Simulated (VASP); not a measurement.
# ZrS2 (P-3m1) in VASP: single point with RPBE

Aim: the single point of ZrS2 with RPBE.

Everything below comes from runs of VASP 6.6.1. Logs are shortened: lines on timing, memory, paths and dates and some standing lists are left out, and cuts for length are marked.

### Step 1. The cell of the first run

The structure is trigonal, space group P-3m1 (No. 164). Conventional cell: a = 3.691 Å, b = 3.691 Å, c = 6.041 Å, α = 90.00°, β = 90.00°, γ = 120.00°. Zr (site symmetry -3m) has 6 S at 2.57 Å within 3.4 Å. S (site symmetry 3m) has 3 Zr at 2.57 Å within 3.4 Å.

### Step 2. Single point, RPBE

The input, POSCAR:

```
ZrS2
1.0
    3.6913825498      0.0000000000      0.0000000000
   -1.8456912749      3.1968310632      0.0000000000
    0.0000000000      0.0000000000      6.0410770100
Zr S
1 2
Direct
    0.0000000000      0.0000000000      0.0000000000
    0.3333333333      0.6666666667      0.2379099700
    0.6666666667      0.3333333333      0.7620900300
```

The input, INCAR.step1:

```
SYSTEM = ZrS2
PREC     = Accurate       ! precision mode
ENCUT    = 400            ! plane-wave cutoff, eV
EDIFF    = 1E-6           ! SCF threshold, eV
ISMEAR   = -1             ! smearing method
SIGMA    = 0.05           ! smearing width, eV
LREAL    = .FALSE.        ! projectors in reciprocal space
LASPH    = .TRUE.         ! aspherical terms in the spheres
NELM     = 120            ! most SCF steps
ALGO     = Normal         ! electronic algorithm
ISIF     = 2              ! what is computed and relaxed
LWAVE    = .FALSE.        ! write WAVECAR
LCHARG   = .TRUE.         ! write CHGCAR
LMAXMIX  = 4              ! l up to which the mixer works
GGA      = RP             ! functional
NBANDS   = 19             ! bands
GGA_COMPAT= .FALSE.      
NEDOS    = 2001           ! points of the DOS
LORBIT   = 11             ! projections on sites
```

The input, KPOINTS.step1:

```
regular mesh
0
G
  5 5 3
  0 0 0
```

The input, INCAR.step2:

```
SYSTEM = ZrS2
PREC     = Accurate       ! precision mode
ENCUT    = 400            ! plane-wave cutoff, eV
EDIFF    = 1E-6           ! SCF threshold, eV
ISMEAR   = -5             ! smearing method
SIGMA    = 0.05           ! smearing width, eV
LREAL    = .FALSE.        ! projectors in reciprocal space
LASPH    = .TRUE.         ! aspherical terms in the spheres
NELM     = 120            ! most SCF steps
ALGO     = Normal         ! electronic algorithm
ISIF     = 2              ! what is computed and relaxed
LWAVE    = .FALSE.        ! write WAVECAR
LCHARG   = .FALSE.        ! write CHGCAR
LMAXMIX  = 4              ! l up to which the mixer works
GGA      = RP             ! functional
LORBIT   = 11             ! projections on sites
NEDOS    = 2001           ! points of the DOS
ICHARG   = 11             ! starting density
GGA_COMPAT= .FALSE.
```

The input, KPOINTS.step2:

```
regular mesh
0
G
  8 8 5
  0 0 0
```

Potentials or basis: VASP PAW PBE potentials, release 64 (Zr_sv, S).

On the command line:

```console
> cat potpaw_PBE.64/Zr_sv/POTCAR potpaw_PBE.64/S/POTCAR > POTCAR
> cp INCAR.step1 INCAR
> cp KPOINTS.step1 KPOINTS
> mpirun -np 1 vasp_std > vasp.out
> cp INCAR.step2 INCAR
> cp KPOINTS.step2 KPOINTS
> mpirun -np 1 vasp_std > vasp.out
```

OUTCAR:

```text
SYSTEM = ZrS2
   PREC = Accurate
   ENCUT = 400
   EDIFF = 1E-6
   ISMEAR = -5
   LREAL = .FALSE.
   LASPH = .TRUE.
   NELM = 120
   ISIF = 2
   GGA = RP
   LORBIT = 11
   ICHARG = 11

 ion  position               nearest neighbor table
   1  0.000  0.000  0.000-   2 2.57   3 2.57   2 2.57   3 2.57   3 2.57   2 2.57
   2  0.333  0.667  0.238-   1 2.57   1 2.57   1 2.57
   3  0.667  0.333  0.762-   1 2.57   1 2.57   1 2.57

  LATTYP: Found a hexagonal cell.
 ALAT       =     3.6913825498
 C/A-ratio  =     1.6365350728

  Lattice vectors:

 A1 = (   3.6913825498,   0.0000000000,   0.0000000000)
 A2 = (  -1.8456912749,   3.1968310632,   0.0000000000)
 A3 = (   0.0000000000,   0.0000000000,   6.0410770100)

Analysis of symmetry for initial positions (statically):
=====================================================================
 Subroutine PRICEL returns:
 Original cell was already a primitive cell.

 Routine SETGRP: Setting up the symmetry group for a
 hexagonal supercell.

 Subroutine GETGRP returns: Found 12 space group operations
 (whereof 12 operations were pure point group operations)
 out of a pool of 24 trial point group operations.

The static configuration has the point symmetry D_3d.

Analysis of symmetry for dynamics (positions and initial velocities):
=====================================================================
 Subroutine PRICEL returns:
 Original cell was already a primitive cell.

 Routine SETGRP: Setting up the symmetry group for a
 hexagonal supercell.

 Subroutine GETGRP returns: Found 12 space group operations
 (whereof 12 operations were pure point group operations)
 out of a pool of 24 trial point group operations.

The dynamic configuration has the point symmetry D_3d.

 Subroutine INISYM returns: Found 12 space group operations
 (whereof 12 operations are pure point group operations),
 and found     1 'primitive' translations

----------------------------------------------------------------------------------------

                                     Primitive cell

  volume of cell :      71.2891

  direct lattice vectors                    reciprocal lattice vectors
     3.691382550  0.000000000  0.000000000     0.270901210  0.156404887  0.000000000
    -1.845691275  3.196831063  0.000000000     0.000000000  0.312809773  0.000000000
     0.000000000  0.000000000  6.041077010     0.000000000  0.000000000  0.165533397

  length of vectors
     3.691382550  3.691382550  6.041077010     0.312809773  0.312809773  0.165533397

  position of ions in fractional coordinates (direct lattice)
     0.000000000  0.000000000  0.000000000
     0.333333333  0.666666667  0.237909970
     0.666666667  0.333333333  0.762090030

  ion indices of the primitive-cell ions
   primitive index   ion index
                 1           1
                 2           2
                 3           3

----------------------------------------------------------------------------------------

 KPOINTS: regular mesh

Automatic generation of k-mesh.
 Grid dimensions read from file:
 generate k-points for:    8    8    5

 Generating k-lattice:

  Cartesian coordinates                     Fractional coordinates (reciprocal lattice)
     0.033862651  0.019550611  0.000000000     0.125000000 -0.000000000  0.000000000
     0.000000000  0.039101222  0.000000000     0.000000000  0.125000000  0.000000000
     0.000000000  0.000000000  0.033106679     0.000000000  0.000000000  0.200000000

  Length of vectors
     0.039101222  0.039101222  0.033106679

  Shift w.r.t. Gamma in fractional coordinates (k-lattice)
     0.000000000  0.000000000  0.000000000

 TETIRR: Found    446 inequivalent tetrahedra from     1920

 Subroutine IBZKPT returns following result:
 ===========================================

 Found     40 irreducible k-points:

 Following reciprocal coordinates:
            Coordinates               Weight
  0.000000  0.000000  0.000000      1.000000
  0.125000  0.000000  0.000000      6.000000
  0.250000  0.000000  0.000000      6.000000
  0.375000  0.000000  0.000000      6.000000
  0.500000  0.000000  0.000000      3.000000
  0.125000  0.125000  0.000000      6.000000
[... 16 lines left out ...]
 -0.125000  0.500000  0.200000     12.000000
  0.250000  0.250000  0.200000     12.000000
 [... further k-points ...]
   k-points           NKPTS =     40   k-points in BZ     NKDIM =     40   number of bands    NBANDS=     16
   number of dos      NEDOS =   2001   number of ions     NIONS =      3
   total plane-waves  NPLWV =  23040
   dimension x,y,z NGX =    24 NGY =   24 NGZ =   40
   dimension x,y,z NGXF=    48 NGYF=   48 NGZF=   80
   ions per type =               1   2
   NGX,Y,Z   is equivalent  to a cutoff of  10.81, 10.81, 11.01 a.u.
   NGXF,Y,Z  is equivalent  to a cutoff of  21.62, 21.62, 22.02 a.u.
 SYSTEM =  ZrS2
   PREC   = accura    normal or accurate (medium, high low for compatibility)
   ISTART =      0    job   : 0-new  1-cont  2-samecut
   ICHARG =     11    charge: 1-file 2-atom 10-const
   ISPIN  =      1    spin polarized calculation?
   LNONCOLLINEAR =      F non collinear calculations
   LSORBIT =      F    spin-orbit coupling
   LASPH  =      T    aspherical Exc in radial PAW
   ENCUT  =  400.0 eV  29.40 Ry    5.42 a.u.   6.02  6.02  9.85*2*pi/ulx,y,z
   NELM   =    120;   NELMIN=  2; NELMDL=  0     # of ELM steps
   EDIFF  = 0.1E-05   stopping-criterion for ELM
   LREAL  =      F    real-space projection
   EDIFFG = 0.1E-04   stopping-criterion for IOM
   NSW    =      0    number of steps for IOM
   IBRION =     -1    ionic relax: 0-MD 1-quasi-New 2-CG
   NFREE  =      0    steps in history (QN), initial steepest desc. (CG)
   ISIF   =      2    stress and relaxation
   ISYM   =      2    0-nonsym 1-usesym 2-fastsym
   POTIM  = 0.5000    time-step for ionic-motion
   TEBEG  =    0.0;   TEEND  =   0.0 temperature during run
   PSTRESS=    0.0 pullay stress
   NELECT =      24.0000    total number of electrons
   NUPDOWN=      -1.0000    fix difference up-down
   EMIN   =  10.00;   EMAX   =-10.00  energy-range for DOS
   EFERMI =   0.00;   METHOD = LEGACY
   ISMEAR =    -5;   SIGMA  =   0.05  broadening in eV -4-tet -1-fermi 0-gaus
   EFERMI_NEDOS =   21; number of points for ismear=-14 and -15
   IALGO  =     38    algorithm
   IMIX   =      4    mixing-type and parameters
     AMIX     =   0.40;   BMIX     =  1.00
     AMIX_MAG =   1.60;   BMIX_MAG =  1.00
  volume/ion in A,a.u.               =      23.76       160.36
  Fermi-wavevector in a.u.,A,eV,Ry     =   1.138861  2.152136 17.646828  1.297005
  Thomas-Fermi vector in A             =   2.275565
   LORBIT       =     11    0 simple, 1 ext, 2 COOP (PROOUT), +10 PAW based schemes
   GGA     = RP    functional components
   LHFCALC =     F    Hartree Fock is set to
   AEXX    =    0.0000 exact exchange contribution
   IVDW    =     0    specifies the selected vdW correction
   LEPSILON=     F    determine dielectric tensor
   LRPA    =     F    only Hartree local field effects (RPA)
 non-spin polarized calculation
 Fermi weights with tetrahedron method with Bloechl corrections
  energy-cutoff  :      400.00
  volume of cell :       71.29
 maximum number of plane-waves:      1312

 number of electron      24.0000004 magnetization

 Free energy of the ion-electron system (eV)
  ---------------------------------------------------
  ext. energy  EPLUGINS =         0.00000000
  ---------------------------------------------------
  free energy    TOTEN  =       -20.40461377 eV

  energy without entropy =      -20.40461377  energy(sigma->0) =      -20.40461377

 E-fermi :   4.2063     XC(G=0):  -9.1132

 val. band max:        4.2049337800   @ k =   0.1250   0.0000   0.0000
 cond. band min:       5.3049990955   @ k =   0.5000   0.0000   0.4000
 fundamental gap:      1.1000653154
 Fermi energy:         4.2063270030

 k-point     1 :       0.0000    0.0000    0.0000
  band No.  band energies     occupation
      1     -44.8258      2.00000
      2     -22.8832      2.00000
      3     -22.7247      2.00000
      4     -22.7247      2.00000
      5      -8.3356      2.00000
      6      -6.9562      2.00000
[... 8 lines left out ...]
     15       6.6841      0.00000
     16       9.2162      0.00000

 k-point     2 :       0.1250    0.0000    0.0000
  band No.  band energies     occupation
      1     -44.8233      2.00000
      2     -22.8755      2.00000
      3     -22.7611      2.00000
      4     -22.7325      2.00000
      5      -8.1825      2.00000
      6      -6.9950      2.00000
[... 8 lines left out ...]
     15       6.8518      0.00000
     16       8.8565      0.00000

 k-point     3 :       0.2500    0.0000    0.0000
  band No.  band energies     occupation
      1     -44.8172      2.00000
      2     -22.8591      2.00000
      3     -22.8452      2.00000
      4     -22.7513      2.00000
      5      -7.7981      2.00000
      6      -7.0786      2.00000
[... 8 lines left out ...]
     15       7.2807      0.00000
     16       9.0980      0.00000

 k-point     4 :       0.3750    0.0000    0.0000
  band No.  band energies     occupation
      1     -44.8112      2.00000
      2     -22.9330      2.00000
      3     -22.8371      2.00000
      4     -22.7699      2.00000
      5      -7.4521      2.00000
      6      -7.0750      2.00000
[... 8 lines left out ...]
     15       7.6707      0.00000
     16       9.6937      0.00000
[... 324 lines left out ...]
 k-point    22 :       0.3750    0.1250    0.2000
  band No.  band energies     occupation
      1     -44.8086      2.00000
      2     -22.9479      2.00000
      3     -22.8298      2.00000
      4     -22.7977      2.00000
      5      -7.3273      2.00000
      6      -7.0397      2.00000
[... 8 lines left out ...]
     15       7.6359      0.00000
     16       9.3218      0.00000

 k-point    23 :      -0.1250    0.5000    0.2000
  band No.  band energies     occupation
      1     -44.8086      2.00000
      2     -22.9479      2.00000
      3     -22.8298      2.00000
      4     -22.7977      2.00000
      5      -7.3753      2.00000
      6      -6.9827      2.00000
[... 8 lines left out ...]
     15       7.6279      0.00000
     16       9.2009      0.00000

 k-point    24 :       0.2500    0.2500    0.2000
  band No.  band energies     occupation
      1     -44.8086      2.00000
      2     -22.9203      2.00000
      3     -22.8337      2.00000
      4     -22.8222      2.00000
      5      -7.2236      2.00000
      6      -7.1462      2.00000
[... 8 lines left out ...]
     15       7.5820      0.00000
     16       8.9211      0.00000

 [... further k-points ...]

------------------------ aborting loop because EDIFF is reached ----------------------------------------

  FORCE on cell =-STRESS in cart. coord.  units (eV):
  Direction    XX          YY          ZZ          XY          YZ          ZX
  --------------------------------------------------------------------------------------
  -------------------------------------------------------------------------------------
  Total        0.9062979      0.9062979      1.4032945      0.0000000      0.0000000      0.0000000
  in kB       20.3684716     20.3684716     31.5381560      0.0000000      0.0000000      0.0000000
  external PRESSURE =      24.0916997 kB  Pullay stress =       0.0000000 kB

 VOLUME and BASIS-vectors are now :
 -----------------------------------------------------------------------------
  energy-cutoff  :      400.00
  volume of cell :       71.29
      direct lattice vectors                 reciprocal lattice vectors
     3.691382550  0.000000000  0.000000000     0.270901210  0.156404887  0.000000000
    -1.845691275  3.196831063  0.000000000     0.000000000  0.312809773  0.000000000
     0.000000000  0.000000000  6.041077010     0.000000000  0.000000000  0.165533397

 POSITION                                       TOTAL-FORCE (eV/Angst)
 -----------------------------------------------------------------------------------
      0.00000      0.00000      0.00000         0.000000      0.000000      0.000000
     -0.00000      2.13122      1.43723        -0.000000     -0.000000      0.125071
      1.84569      1.06561      4.60384         0.000000      0.000000     -0.125071
 -----------------------------------------------------------------------------------
    total drift:                                0.000000     -0.000000      0.000000

  FREE ENERGIE OF THE ION-ELECTRON SYSTEM (eV)
  ---------------------------------------------------
  free  energy   TOTEN  =       -20.4046137698 eV

  energy  without entropy=      -20.4046137698  energy(sigma->0) =      -20.40461377

 total charge

# of ion       s       p       d       tot
------------------------------------------
    1        2.169   6.025   1.423   9.617
    2        1.347   2.425   0.000   3.772
    3        1.347   2.425   0.000   3.772
--------------------------------------------------
tot          4.862  10.876   1.423  17.161
```

It took 21 s on 1 thread of Intel Xeon Platinum 8259CL at 2.50GHz (Skylake/Cascade Lake), shared host; peak memory 0.16 GiB.

What came out:

```
Valence electrons inside the program's atomic spheres : Zr 9.62; S 3.77
```

Levels at points of the mesh, in eV from the valence-band top:
| k point | band 9 | band 10 | band 11 | band 12 | band 13 | band 14 | band 15 | band 16 |
| --- | --- | --- | --- | --- | --- | --- | --- | --- |
| (0.00, 0.00, 0.00) | -2.76 | -0.09 | -0.09 | -0.04 | 1.63 | 1.63 | 2.48 | 5.01 |
| (0.50, 0.00, 0.00) | -2.44 | -2.33 | -1.62 | -1.15 | 1.24 | 3.28 | 3.54 | 5.69 |

Caveat: the PAW data sets were made with another functional, which shifts forces and pressure a little; this functional lacks dispersion, which binds layers or chains, so the pressure and a relaxed spacing across them are unreliable.
